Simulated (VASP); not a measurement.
## BN: single point with PBE+D3(BJ)

BN:

```xyz
4
Lattice="2.5009 0.0000 0.0000 -1.2505 2.1659 0.0000 0.0000 0.0000 4.1377" Properties=species:S:1:pos:R:3 pbc="T T T"
B     1.2505    0.7220    0.0017
B     0.0000    1.4439    2.0706
N     1.2505    0.7220    1.5499
N     0.0000    1.4439    3.6187
```

```yaml
Program: VASP 6.6.1
Task: single point
Functional: PBE
Dispersion: D3(BJ)
Potentials_or_basis: VASP PAW PBE potentials, release 64 (B, N)
Cutoff: 600 eV
k_mesh: 8 × 8 × 5
Occupations: gaussian, width 0.01 eV
Spin: no spin polarisation
```

The pressure is 20.2 GPa. The band gap on the k mesh is 5.41 eV (least direct gap 8.53 eV). The dispersion energy per atom is -0.221 eV.

Levels at points of the mesh, in eV from the valence-band top:
```csv
k point,band 4,band 5,band 6,band 7,band 8,band 9,band 10,band 11,band 12,band 13
"(0.00, 0.00, 0.00)",-2.24,-2.24,-0.32,0.00,0.00,8.58,8.58,8.90,10.19,11.60
"(0.50, 0.00, 0.00)",-8.13,-7.24,-5.26,-4.71,-2.23,6.90,8.11,10.86,11.97,13.56
```

Wall time 12 s on 1 thread of Intel Xeon 8481C, with other jobs on the host, peak memory 0.15 GiB.

Caveat: the cell stands under pressure. A k mesh can miss the band edges.
